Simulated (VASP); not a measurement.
Here is a VASP 6.6.1 calculation.

INCAR

```
PREC = Accurate
ENCUT = 600
EDIFF = 1E-6
ISMEAR = 0
SIGMA = 0.01
LREAL = False
LASPH = True
NELM = 120
ALGO = Normal
ISIF = 2
LWAVE = False
LCHARG = True
GGA = CA
LELF = True
LVHAR = True
NBANDS = 15
GGA_COMPAT = False
```

The input KPOINTS:

```
regular mesh
0
Gamma
  8 8 8
```

POSCAR

```
SrO
1.0
    0.0000000000      2.5323443572      2.5323443572
    2.5323443572      0.0000000000      2.5323443572
    2.5323443572      2.5323443572      0.0000000000
Sr O
1 1
Direct
    0.0000000000      0.0000000000      0.0000000000
    0.5000000000      0.5000000000      0.5000000000
```

Potentials or basis: VASP PAW LDA potentials, release 64 (Sr_sv, O).

The run is started by

```console
$ cat potpaw_LDA.64/Sr_sv/POTCAR potpaw_LDA.64/O/POTCAR > POTCAR
$ mpirun -np 1 vasp_std > vasp.out
```

Task: Estimate the band gap on the k mesh.

Result: 3.06 eV (least direct gap 3.11 eV).

Task: Estimate the pressure.

Result: 0.7 GPa.

A k mesh can miss the band edges.

The LDA single point behind this (2 atoms in its input) took 37 s (wall time) on one MPI rank of Intel Xeon (Emerald Rapids). The host was shared with other jobs.
